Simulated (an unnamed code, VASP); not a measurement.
# SrTe: VASP beside the unnamed code

Contents of INCAR:

```
PREC = Accurate ; ENCUT = 500
EDIFF = 1E-6 ; ISMEAR = 1
SIGMA = 0.001 ; LREAL = F
LASPH = T ; NELM = 120
ALGO = Normal ; ISIF = 2
LWAVE = F ; LCHARG = T
GGA = PE ; LELF = T
LVHAR = T ; NBANDS = 15
GGA_COMPAT = F
```

The input KPOINTS:

```
Automatic mesh
0
Gamma
  4 4 4
```

The input POSCAR:

```
SrTe
1.0
    4.0789690153      0.0000000000      0.0000000000
    0.0000000000      4.0789690153      0.0000000000
    0.0000000000      0.0000000000      4.0789690153
Sr Te
1 1
Direct
    0.0000000000      0.0000000000      0.0000000000
    0.5000000000      0.5000000000      0.5000000000
```

Input for the unnamed code:

```yaml
crystal:
  lattice:
    - [4.0789690153, 0.0, 0.0]
    - [0.0, 4.0789690153, 0.0]
    - [0.0, 0.0, 4.0789690153]
  atoms:
    - { symbol: Sr, position: [0.0, 0.0, 0.0] }
    - { symbol: Te, position: [0.5, 0.5, 0.5] }
kpoints:
  mp_grid: { grid: [4, 4, 4] }
hamiltonian:
  xc: pbe
scf:
  occupations: { method: cold, width: 0.001 }
  n_extra_bands: 4
output:
  forces: true
  stress: true
  eigenvalues: true
```

Alike in both runs: task single point; functional PBE; k mesh 4 × 4 × 4; no spin polarisation.

|  | VASP | unnamed code |
| --- | --- | --- |
| version | VASP 6.6.1 | unnamed code |
| potentials or method | VASP PAW PBE potentials, release 64 (Sr_sv, Te) | plane waves |
| plane-wave cutoff (eV) | 500 | 420 |
| occupations | methfessel-paxton of order 1, width 0.001 eV | cold, width 0.001 eV |
| valence electrons in the cell | 16 | 26 |

```csv
,VASP,unnamed code,unnamed code less VASP
gap on the k mesh at the Fermi level (eV),0.43,0.45,+0.019
pressure (GPa),0.5,0.4,-0.13
```

VASP's potentials hold 16 valence electrons a cell and the unnamed code's 26, so a difference there can come from the potentials and not from the codes.

Spin-orbit coupling is off throughout.

Time and hardware:

- unnamed code: 0.82 s of wall time on 4 threads of an Arm Neoverse N1, started by `dft run input.yaml --threads 4 --pin off --max-ram 3686MiB --backend cpu --events-out ev --progress --plain --runs-dir out`.

Each time is that of a single run on a host shared with other jobs, which can slow it. A run may also have computed things that aren't shown. The unnamed code was a development build.
